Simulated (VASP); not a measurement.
BiH:

```
Bi H
1.0
    -1.80994    1.80994    2.93497
     1.80994   -1.80994    2.93497
     1.80994    1.80994   -2.93497
Bi H
1 1
Direct
  0.00000 0.00000 0.00000
  0.50000 0.50000 0.00000
```

The cell was generated, and may not be a known phase.

* Program: VASP 6.6.1
* Task: relaxation of cell and atoms
* Functional: PBE
* Potentials or basis: VASP PAW PBE potentials, release 64 (Bi_d, H)
* Cutoff: 500 eV
* k mesh: 6 × 6 × 6
* Occupations: gaussian, width 0.1 eV
* Spin: no spin polarisation

At the start: pressure -4.8 GPa; volume 19.23 Å³/atom.

**Question.** Where does the relaxation end?

**Answer.** Over 3 steps the energy falls by 32.8 meV/atom and the volume is 17.42 Å³/atom (-9.4 %); space group I4/mmm (No. 139, to 0.1 Å) before and after.

The path:
```csv
step,energy change (eV),largest force (eV/Å),pressure (GPa),volume (Å³)
1,0.0000,0.0000,-4.82,38.46
2,-0.0642,0.0000,-0.85,35.32
3,-0.0657,0.0000,0.00,34.83
```

Final structure:
```
Bi H
1.0
    -1.73852    1.73852    2.88099
     1.73852   -1.73852    2.88099
     1.73852    1.73852   -2.88099
Bi H
1 1
Direct
  0.00000 0.00000 0.00000
  0.50000 0.50000 0.00000
```

Run time: the PBE cell relaxation behind this (2 atoms in its input) took 67 s of wall time on one MPI rank of Intel Xeon 8481C. Launch command: `mpirun -np 1 vasp_std > vasp.out`. The host was shared with other jobs, which can slow a run.
